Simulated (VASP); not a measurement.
Crystal: Bi2TeO3.

```
CELL_PARAMETERS angstrom
4.03574 0.00000 0.00000
-2.01787 3.49505 0.00000
0.00000 0.00000 8.96521
ATOMIC_POSITIONS crystal
Bi 0.00000 0.00000 0.16636
Bi 0.00000 0.00000 0.83364
Te 0.00000 0.00000 0.50000
O 0.36236 0.00000 0.00000
O 0.00000 0.36236 0.00000
O 0.63764 0.63764 0.00000
```

The cell was generated, and may not be a known phase.

```yaml
Program: VASP 6.6.1
Task: relaxation of cell and atoms
Functional: PBE
Potentials_or_basis: VASP PAW PBE potentials, release 64 (Bi_d, Te, O)
Cutoff: 600 eV
k_mesh: 6 × 6 × 2
Occupations: gaussian, width 0.1 eV
Spin: no spin polarisation
```

At the start: pressure 18.7 GPa; volume 21.08 Å³/atom.

Question: Where does the relaxation end?

Answer: Over 19 steps the energy falls by 606.6 meV/atom and the volume is 32.49 Å³/atom (+54.2 %); space group P-62m (No. 189, to 0.1 Å) before and after.

Step by step:
| step | energy change (eV) | largest force (eV/Å) | pressure (GPa) | volume (Å³) |
| --- | --- | --- | --- | --- |
| 1 | 0.0000 | 1.6034 | 18.67 | 126.46 |
| 2 | -0.8936 | 3.7331 | -5.53 | 176.90 |
| 3 | -1.4536 | 2.6214 | 0.87 | 153.93 |
| 4 | -2.3000 | 1.5664 | 0.09 | 166.20 |
| 5 | -2.5625 | 1.8494 | -0.27 | 176.88 |
| 6 | -2.9526 | 3.3505 | 1.50 | 184.70 |
| 7 | -2.9580 | 3.6993 | 1.82 | 185.47 |
| 8 | -3.2094 | 2.9054 | 1.06 | 189.86 |
| 9 | -3.5152 | 0.8828 | -0.50 | 202.78 |
| 10 | -3.5565 | 0.6226 | -0.74 | 202.00 |
| 11 | -3.6226 | 0.2434 | -1.15 | 199.63 |
| 12 | -3.6236 | 0.3774 | -1.19 | 199.28 |
| 13 | -3.6338 | 0.1659 | 0.20 | 195.44 |
| 14 | -3.6362 | 0.0578 | -0.23 | 196.58 |
| 15 | -3.6382 | 0.0068 | -0.13 | 196.04 |
| 16 | -3.6387 | 0.0603 | -0.04 | 195.59 |
| 17 | -3.6387 | 0.0642 | -0.03 | 195.56 |
| 18 | -3.6390 | 0.0486 | -0.05 | 195.41 |
| 19 | -3.6395 | 0.0395 | -0.09 | 194.95 |

Final structure:
```
Bi Te O
1.0
     5.09912    0.00000    0.00000
    -2.54956    4.41597    0.00000
     0.00000    0.00000    8.65781
Bi Te O
2 1 3
Direct
  0.00000 0.00000 0.16298
  0.00000 0.00000 0.83702
  0.00000 0.00000 0.50000
  0.31167 0.00000 0.00000
  0.00000 0.31167 0.00000
  0.68833 0.68833 0.00000
```

Caveat: the volume moved by over 15 % at a fixed basis, so the end points are rough.

Run time: the PBE cell relaxation behind this (6 atoms in its input) needed 19 min on one MPI rank of virtual AMD Turin. Launch command: `mpirun -np 1 vasp_std > vasp.out`. The host was shared with other jobs, which can slow a run.
